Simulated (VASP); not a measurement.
# CdS (F-43m) in VASP: notebook

CdS is run at these levels: PBE, PBE+U; tasks: single point.

Program: VASP 6.6.1. These are calculated values, not measurements. Logs are shortened: lines on timing, memory, paths and dates and some standing lists are left out, and cuts for length are marked.

### Step 1. The cell of the first run

Symmetry: F-43m, No. 216, cubic system. Conventional cell: a = 5.886 Å, b = 5.886 Å, c = 5.886 Å, α = 90.00°, β = 90.00°, γ = 90.00°. Within 3.4 Å of Cd (site symmetry -43m) lie 4 S at 2.55 Å. Within 3.4 Å of S (site symmetry -43m) lie 4 Cd at 2.55 Å.

### Step 2. Single point, PBE

File INCAR:

```
SYSTEM = CdS
PREC = Accurate
ENCUT = 500
EDIFF = 1E-6
ISMEAR = 0
SIGMA = 0.1
LREAL = .FALSE.
LASPH = .TRUE.
NELM = 120
ALGO = Normal
ISIF = 2
LWAVE = .FALSE.
LCHARG = .FALSE.
GGA = PE
NBANDS = 16
ISYM = 0
GGA_COMPAT = .FALSE.
```

File KPOINTS:

```
regular mesh
0
G
  2 2 5
  0 0 0
```

File POSCAR:

```
CdS
1.0
    0.0000000000      2.9429534649      2.9429534649
    2.9429534649      0.0000000000      2.9429534649
    2.9429534649      2.9429534649      0.0000000000
Cd S
1 1
Direct
    0.0000000000      0.0000000000      0.0000000000
    0.2500000000      0.2500000000      0.2500000000
```

Potentials or basis: VASP PAW PBE potentials, release 64 (Cd, S).

On the command line:

```sh
$ cat potpaw_PBE.64/Cd/POTCAR potpaw_PBE.64/S/POTCAR > POTCAR
$ mpirun -np 1 vasp_std > vasp.out
```

OUTCAR:

```text
SYSTEM = CdS
   PREC = Accurate
   ENCUT = 500
   EDIFF = 1E-6
   ISMEAR = 0
   LREAL = .FALSE.
   LASPH = .TRUE.
   NELM = 120
   ISIF = 2
   GGA = PE
   ISYM = 0

 ion  position               nearest neighbor table
   1  0.000  0.000  0.000-   2 2.55   2 2.55   2 2.55   2 2.55
   2  0.250  0.250  0.250-   1 2.55   1 2.55   1 2.55   1 2.55

IMPORTANT INFORMATION: All symmetrisations will be switched off!
NOSYMM: (Re-)initialisation of all symmetry stuff for point group C_1.

----------------------------------------------------------------------------------------

                                     Primitive cell

  volume of cell :      50.9777

  direct lattice vectors                    reciprocal lattice vectors
     0.000000000  2.942953465  2.942953465    -0.169897352  0.169897352  0.169897352
     2.942953465  0.000000000  2.942953465     0.169897352 -0.169897352  0.169897352
     2.942953465  2.942953465  0.000000000     0.169897352  0.169897352 -0.169897352

  length of vectors
     4.161964703  4.161964703  4.161964703     0.294270845  0.294270845  0.294270845

  position of ions in fractional coordinates (direct lattice)
     0.000000000  0.000000000  0.000000000
     0.250000000  0.250000000  0.250000000

  ion indices of the primitive-cell ions
   primitive index   ion index
                 1           1
                 2           2

----------------------------------------------------------------------------------------

 KPOINTS: regular mesh

Automatic generation of k-mesh.
 Grid dimensions read from file:
 generate k-points for:    2    2    5

 Generating k-lattice:

  Cartesian coordinates                     Fractional coordinates (reciprocal lattice)
    -0.084948676  0.084948676  0.084948676     0.500000000  0.000000000  0.000000000
     0.084948676 -0.084948676  0.084948676     0.000000000  0.500000000  0.000000000
     0.033979470  0.033979470 -0.033979470     0.000000000  0.000000000  0.200000000

  Length of vectors
     0.147135423  0.147135423  0.058854169

  Shift w.r.t. Gamma in fractional coordinates (k-lattice)
     0.000000000  0.000000000  0.000000000

 -----------------------------------------------------------------------------
|                                                                             |
|           W    W    AA    RRRRR   N    N  II  N    N   GGGG   !!!           |
|           W    W   A  A   R    R  NN   N  II  NN   N  G    G  !!!           |
|           W    W  A    A  R    R  N N  N  II  N N  N  G       !!!           |
|           W WW W  AAAAAA  RRRRR   N  N N  II  N  N N  G  GGG   !            |
|           WW  WW  A    A  R   R   N   NN  II  N   NN  G    G                |
|           W    W  A    A  R    R  N    N  II  N    N   GGGG   !!!           |
|                                                                             |
|     Your reciprocal lattice and k-lattice belong to different lattice       |
|     classes:                                                                |
|                                                                             |
|        The reciprocal lattice is body-centered cubic,                       |
|        whereas your k-lattice is base-centered monoclinic.                  |
|                                                                             |
|     Results are often still useful ...                                      |
|                                                                             |
 -----------------------------------------------------------------------------

 WARNING: IBZKPT: internal override: KBLOWUP is changed to .FALSE.
      ... skipping the blow-up phase ...

 Subroutine IBZKPT returns following result:
 ===========================================

 Found     12 irreducible k-points:

 Following reciprocal coordinates:
            Coordinates               Weight
  0.000000  0.000000  0.000000      1.000000
  0.500000  0.000000  0.000000      1.000000
  0.000000  0.500000  0.000000      1.000000
  0.500000  0.500000  0.000000      1.000000
  0.000000  0.000000  0.200000      2.000000
  0.500000  0.000000  0.200000      2.000000
  0.000000  0.500000  0.200000      2.000000
  0.500000  0.500000  0.200000      2.000000
  0.000000  0.000000  0.400000      2.000000
  0.500000  0.000000  0.400000      2.000000
  0.000000  0.500000  0.400000      2.000000
  0.500000  0.500000  0.400000      2.000000
   k-points           NKPTS =     12   k-points in BZ     NKDIM =     12   number of bands    NBANDS=     16
   number of dos      NEDOS =    301   number of ions     NIONS =      2
   total plane-waves  NPLWV =  27000
   dimension x,y,z NGX =    30 NGY =   30 NGZ =   30
   dimension x,y,z NGXF=    60 NGYF=   60 NGZF=   60
   ions per type =               1   1
   NGX,Y,Z   is equivalent  to a cutoff of  11.98, 11.98, 11.98 a.u.
   NGXF,Y,Z  is equivalent  to a cutoff of  23.97, 23.97, 23.97 a.u.
 SYSTEM =  CdS
   PREC   = accura    normal or accurate (medium, high low for compatibility)
   ISTART =      0    job   : 0-new  1-cont  2-samecut
   ICHARG =      2    charge: 1-file 2-atom 10-const
   ISPIN  =      1    spin polarized calculation?
   LNONCOLLINEAR =      F non collinear calculations
   LSORBIT =      F    spin-orbit coupling
   LASPH  =      T    aspherical Exc in radial PAW
   ENCUT  =  500.0 eV  36.75 Ry    6.06 a.u.   7.59  7.59  7.59*2*pi/ulx,y,z
   NELM   =    120;   NELMIN=  2; NELMDL= -5     # of ELM steps
   EDIFF  = 0.1E-05   stopping-criterion for ELM
   LREAL  =      F    real-space projection
   EDIFFG = 0.1E-04   stopping-criterion for IOM
   NSW    =      0    number of steps for IOM
   IBRION =     -1    ionic relax: 0-MD 1-quasi-New 2-CG
   NFREE  =      0    steps in history (QN), initial steepest desc. (CG)
   ISIF   =      2    stress and relaxation
   ISYM   =      0    0-nonsym 1-usesym 2-fastsym
   POTIM  = 0.5000    time-step for ionic-motion
   TEBEG  =    0.0;   TEEND  =   0.0 temperature during run
   PSTRESS=    0.0 pullay stress
   NELECT =      18.0000    total number of electrons
   NUPDOWN=      -1.0000    fix difference up-down
   EMIN   =  10.00;   EMAX   =-10.00  energy-range for DOS
   EFERMI =   0.00;   METHOD = LEGACY
   ISMEAR =     0;   SIGMA  =   0.10  broadening in eV -4-tet -1-fermi 0-gaus
   EFERMI_NEDOS =   21; number of points for ismear=-14 and -15
   IALGO  =     38    algorithm
   IMIX   =      4    mixing-type and parameters
     AMIX     =   0.40;   BMIX     =  1.00
     AMIX_MAG =   1.60;   BMIX_MAG =  1.00
  volume/ion in A,a.u.               =      25.49       172.01
  Fermi-wavevector in a.u.,A,eV,Ry     =   1.157104  2.186609 18.216690  1.338889
  Thomas-Fermi vector in A             =   2.293718
   LORBIT       =      0    0 simple, 1 ext, 2 COOP (PROOUT), +10 PAW based schemes
   GGA     = PE    functional components
   LHFCALC =     F    Hartree Fock is set to
   AEXX    =    0.0000 exact exchange contribution
   IVDW    =     0    specifies the selected vdW correction
   LEPSILON=     F    determine dielectric tensor
   LRPA    =     F    only Hartree local field effects (RPA)
 non-spin polarized calculation
 Gauss-broadening in eV      SIGMA  =   0.10
  energy-cutoff  :      500.00
  volume of cell :       50.98
 maximum number of plane-waves:      1308
   NGX = 15   NGY = 15   NGZ = 15

 number of electron      17.9999991 magnetization

 Free energy of the ion-electron system (eV)
  ---------------------------------------------------
  ext. energy  EPLUGINS =         0.00000000
  ---------------------------------------------------
  free energy    TOTEN  =        -5.69507191 eV

  energy without entropy =       -5.69507191  energy(sigma->0) =       -5.69507191

 E-fermi :   1.7042     XC(G=0):  -8.9625

 val. band max:        1.2490331651   @ k =   0.0000   0.0000   0.0000
 cond. band min:       2.2502772784   @ k =   0.0000   0.0000   0.0000
 fundamental gap:      1.0012441133
 Fermi energy:         1.7042137266

 k-point     1 :       0.0000    0.0000    0.0000
  band No.  band energies     occupation
      1     -10.9488      2.00000
      2      -6.5664      2.00000
      3      -6.5544      2.00000
      4      -6.5544      2.00000
      5      -6.1328      2.00000
      6      -6.1327      2.00000
[... 8 lines left out ...]
     15      12.5992      0.00000
     16      12.5995      0.00000

 k-point     2 :       0.5000    0.0000    0.0000
  band No.  band energies     occupation
      1     -10.5439      2.00000
      2      -6.4548      2.00000
      3      -6.4486      2.00000
      4      -6.0995      2.00000
      5      -6.0939      2.00000
      6      -5.7562      2.00000
[... 8 lines left out ...]
     15      13.6611      0.00000
     16      13.6633      0.00000

 k-point     3 :       0.0000    0.5000    0.0000
  band No.  band energies     occupation
      1     -10.5439      2.00000
      2      -6.4548      2.00000
      3      -6.4486      2.00000
      4      -6.0995      2.00000
      5      -6.0939      2.00000
      6      -5.7562      2.00000
[... 8 lines left out ...]
     15      13.6611      0.00000
     16      13.6633      0.00000

 k-point     4 :       0.5000    0.5000    0.0000
  band No.  band energies     occupation
      1     -10.4194      2.00000
      2      -6.3618      2.00000
      3      -6.2469      2.00000
      4      -6.2390      2.00000
      5      -6.0532      2.00000
      6      -5.6907      2.00000
[... 8 lines left out ...]
     15      13.5322      0.00000
     16      14.6221      0.00000
[... 96 lines left out ...]
 k-point    10 :       0.5000    0.0000    0.4000
  band No.  band energies     occupation
      1     -10.4317      2.00000
      2      -6.3586      2.00000
      3      -6.2571      2.00000
      4      -6.2568      2.00000
      5      -6.0611      2.00000
      6      -5.6963      2.00000
[... 8 lines left out ...]
     15      13.7813      0.00000
     16      14.7214      0.00000

 k-point    11 :       0.0000    0.5000    0.4000
  band No.  band energies     occupation
      1     -10.4317      2.00000
      2      -6.3586      2.00000
      3      -6.2571      2.00000
      4      -6.2568      2.00000
      5      -6.0611      2.00000
      6      -5.6963      2.00000
[... 8 lines left out ...]
     15      13.7813      0.00000
     16      14.7214      0.00000

 k-point    12 :       0.5000    0.5000    0.4000
  band No.  band energies     occupation
      1     -10.5324      2.00000
      2      -6.4476      2.00000
      3      -6.4284      2.00000
      4      -6.1233      2.00000
      5      -6.0920      2.00000
      6      -5.7482      2.00000
[... 8 lines left out ...]
     15      13.3677      0.00000
     16      13.6818      0.00000

------------------------ aborting loop because EDIFF is reached ----------------------------------------

  FORCE on cell =-STRESS in cart. coord.  units (eV):
  Direction    XX          YY          ZZ          XY          YZ          ZX
  --------------------------------------------------------------------------------------
  -------------------------------------------------------------------------------------
  Total        0.9802836      0.9802827      0.9823420     -0.3951955      0.4000643      0.4000634
  in kB       30.8093204     30.8092937     30.8740157    -12.4205958     12.5736149     12.5735865
  external PRESSURE =      30.8308766 kB  Pullay stress =       0.0000000 kB

 VOLUME and BASIS-vectors are now :
 -----------------------------------------------------------------------------
  energy-cutoff  :      500.00
  volume of cell :       50.98
      direct lattice vectors                 reciprocal lattice vectors
     0.000000000  2.942953465  2.942953465    -0.169897352  0.169897352  0.169897352
     2.942953465  0.000000000  2.942953465     0.169897352 -0.169897352  0.169897352
     2.942953465  2.942953465  0.000000000     0.169897352  0.169897352 -0.169897352

 POSITION                                       TOTAL-FORCE (eV/Angst)
 -----------------------------------------------------------------------------------
      0.00000      0.00000      0.00000        -0.153686     -0.153688      0.146057
      1.47148      1.47148      1.47148         0.153686      0.153688     -0.146057
 -----------------------------------------------------------------------------------
    total drift:                                0.000037      0.000036     -0.000034

  FREE ENERGIE OF THE ION-ELECTRON SYSTEM (eV)
  ---------------------------------------------------
  free  energy   TOTEN  =        -5.6950719146 eV

  energy  without entropy=       -5.6950719146  energy(sigma->0) =       -5.69507191
```

Wall time 12 s (1 thread of Intel Xeon Platinum 8259CL at 2.50GHz (Skylake/Cascade Lake), shared host); peak memory 0.16 GiB.

The run converged, but its numbers aren't listed here, since they failed a check.

Caveat: the k points lie up to 0.87 Å⁻¹ apart, too coarse for converged energies, forces and pressures.

### Step 3. Single point, PBE+U

File INCAR:

```
  PREC = Accurate
  ENCUT = 500
  EDIFF = 1E-6
  ISMEAR = -1
  SIGMA = 0.08617333262145177
  LREAL = False
  LASPH = True
  NELM = 200
  ALGO = Normal
  ISIF = 2
  LWAVE = False
  LCHARG = True
  LDAU = True
  LDAUTYPE = 1
  LDAUL = 2 -1
  LDAUU = 5.2 0
  LDAUJ = 0.34 0
  LDAUPRINT = 1
  GGA = PE
  LELF = True
  LVHAR = True
  NBANDS = 16
  GGA_COMPAT = False
```

File KPOINTS:

```
Automatic mesh
0
Gamma
  4 4 4
```

POSCAR is that of step 2.

Potentials or basis: VASP PAW PBE potentials, release 64 (Cd, S).

On the command line:

```sh
$ cat potpaw_PBE.64/Cd/POTCAR potpaw_PBE.64/S/POTCAR > POTCAR
$ mpirun -np 1 vasp_std > vasp.out
```

Run time: 9.1 s. Hardware: 1 thread of Intel Xeon Platinum 8259CL at 2.50GHz (Skylake/Cascade Lake), shared host; peak memory 0.16 GiB.

It converged, with:

* Free energy: -5.4382 eV
* Pressure: 1.0 GPa
* Band gap on the k mesh: 1.36 eV

Levels at points of the mesh, in eV from the valence-band top:
| k point | band 7 | band 8 | band 9 | band 10 | band 11 | band 12 |
| --- | --- | --- | --- | --- | --- | --- |
| (0.00, 0.00, 0.00) | 0.00 | 0.00 | 0.00 | 1.36 | 6.82 | 6.82 |
| (0.50, 0.00, 0.00) | -3.99 | -0.63 | -0.63 | 3.22 | 7.15 | 7.15 |
| (0.50, 0.50, 0.00) | -3.68 | -1.61 | -1.61 | 3.71 | 4.46 | 9.29 |

Eigenvalues of the final occupation matrices:
| site | spin | trace | eigenvalues |
| --- | --- | --- | --- |
| site 1 d | 1 | 4.93 | 0.98 0.98 0.99 0.99 0.99 |
| site 1 d | 2 | 4.93 | 0.98 0.98 0.99 0.99 0.99 |

Caveat: the k points lie up to 0.46 Å⁻¹ apart.

### Step 4. Single point, PBE, collinear spin, zero start

File INCAR:

```
SYSTEM = CdS
  PREC = Accurate
  ENCUT = 500
  EDIFF = 1E-6
  ISMEAR = 0
  SIGMA = 0.1
  LREAL = .False.
  LASPH = .True.
  NELM = 200
  ALGO = Normal
  ISIF = 2
  LWAVE = .False.
  LCHARG = .True.
  ISPIN = 2
  MAGMOM = 0 0
  LORBIT = 11
  GGA = PE
  LELF = .True.
  LVHAR = .True.
  NBANDS = 20
  GGA_COMPAT = .False.
```

File KPOINTS:

```
regular mesh
0
Gamma
  4 4 4
  0 0 0
```

POSCAR is that of step 3.

On the command line:

```sh
$ cat potpaw_PBE.64/Cd/POTCAR potpaw_PBE.64/S/POTCAR > POTCAR
$ mpirun -np 1 vasp_std > vasp.out
```

Run time: 19 s. Hardware: 1 thread of Intel Xeon Platinum 8259CL at 2.50GHz (Skylake/Cascade Lake), shared host; peak memory 0.18 GiB.

It converged, with:

```
Free energy                                           : -6.1091 eV
Pressure                                              : 1.6 GPa
Band gap on the k mesh                                : 1.08 eV
Net moment                                            : 0.00 μB per cell
Valence electrons inside the program's atomic spheres : Cd 10.29; S 3.72
```

Levels at points of the mesh, in eV from the valence-band top:
Spin up:
| k point | band 7 | band 8 | band 9 | band 10 | band 11 | band 12 |
| --- | --- | --- | --- | --- | --- | --- |
| (0.00, 0.00, 0.00) | 0.00 | 0.00 | 0.00 | 1.08 | 6.53 | 6.53 |
| (0.50, 0.00, 0.00) | -4.25 | -0.71 | -0.71 | 2.96 | 6.99 | 6.99 |
| (0.50, 0.50, 0.00) | -3.84 | -1.79 | -1.79 | 3.58 | 4.30 | 9.12 |
Spin down:
| k point | band 5 | band 6 | band 7 | band 8 | band 9 | band 10 | band 11 | band 12 | band 13 | band 14 |
| --- | --- | --- | --- | --- | --- | --- | --- | --- | --- | --- |
| (0.00, 0.00, 0.00) | -7.21 | -7.21 | 0.00 | 0.00 | 0.00 | 1.08 | 6.53 | 6.53 | 6.53 | 11.28 |
| (0.50, 0.00, 0.00) | -7.18 | -6.86 | -4.25 | -0.71 | -0.71 | 2.96 | 6.99 | 6.99 | 7.39 | 10.99 |
| (0.50, 0.50, 0.00) | -7.13 | -6.79 | -3.84 | -1.79 | -1.79 | 3.58 | 4.30 | 9.12 | 10.61 | 10.61 |

Caveat: the k points lie up to 0.46 Å⁻¹ apart.
